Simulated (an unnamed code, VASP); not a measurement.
**Two plane-wave programs on AlBP2**

The input POSCAR:

```
AlBP2
1.0
    3.5266886870      0.0000000000      0.0000000000
    0.0000000000      3.5266886870      0.0000000000
    0.0000000000      0.0000000000      5.2651983288
B P Al
1 2 1
Direct
    0.0000000000      0.0000000000      0.0000000000
    0.0000000000      0.5000000000      0.2091361140
    0.5000000000      0.0000000000      0.7908638860
    0.5000000000      0.5000000000      0.5000000000
```

INCAR.step1

```
SYSTEM = AlBP2
  ALGO = Normal
  EDIFF = 1E-4
  ENCUT = 520
  GGA = PE
  ISMEAR = 0
  LASPH = .TRUE.
  LCHARG = .FALSE.
  LREAL = .FALSE.
  LWAVE = .TRUE.
  NBANDS = 16
  NELM = 80
  PREC = Accurate
  SIGMA = 0.01
```

The input INCAR.step2:

```
SYSTEM = AlBP2
  ALGO = Normal
  EDIFF = 1E-6
  ENCUT = 520
  ISIF = 2
  ISMEAR = 0
  ISTART = 1
  LASPH = .TRUE.
  LCHARG = .FALSE.
  LMIXTAU = .TRUE.
  LREAL = .FALSE.
  LWAVE = .FALSE.
  METAGGA = R2SCAN
  NBANDS = 16
  NELM = 80
  PREC = Accurate
  SIGMA = 0.01
```

File KPOINTS:

```
k-points
0
G
  6 6 4
  0 0 0
```

Input for the unnamed code:

```yaml
crystal:
  lattice:
    - [3.526688687, 0.0, 0.0]
    - [0.0, 3.526688687, 0.0]
    - [0.0, 0.0, 5.2651983288]
  atoms:
    - { symbol: B, position: [0.0, 0.0, 0.0] }
    - { symbol: P, position: [0.0, 0.5, 0.209136114] }
    - { symbol: Al, position: [0.5, 0.5, 0.5] }
    - { symbol: P, position: [0.5, 0.0, 0.790863886] }
kpoints:
  mp_grid: { grid: [6, 6, 4] }
hamiltonian:
  xc: r2scan
scf:
  occupations: { method: fixed }
  n_extra_bands: 5
output:
  forces: true
  stress: true
  eigenvalues: true
```

Alike in both runs: task single point; functional r2SCAN; k mesh 6 × 6 × 4; no spin polarisation.

```csv
,VASP,unnamed code
version,VASP 6.6.1,unnamed code
potentials or method,"VASP PAW PBE potentials, release 64 (B, P, Al)","plane waves, PAW"
plane-wave cutoff (eV),520,500
occupations,"gaussian, width 0.01 eV",fixed
valence electrons in the cell,16,16
```

|  | VASP | unnamed code | unnamed code less VASP |
| --- | --- | --- | --- |
| gap on the k mesh at the Fermi level (eV) | 1.11 | 1.10 | -0.009 |
| pressure (GPa) | -3.7 | -3.3 | +0.37 |
| rms of the force components (eV/Å) | 0.036 | 0.027 | -0.0089 |

VASP's potentials were made for PBE, not for r2SCAN.

Run times:

- unnamed code: 4 s of wall time on 2 threads of an Arm Neoverse V1, started by `dft run input.yaml --threads 2 --pin off --max-ram 2764MiB --backend cpu --events-out ev --progress --plain --runs-dir out`.

Each time is that of a single run on a host shared with other jobs, which can slow it. A run may also have computed things that aren't shown. The unnamed code was a development build. These times show the scale of the cost.
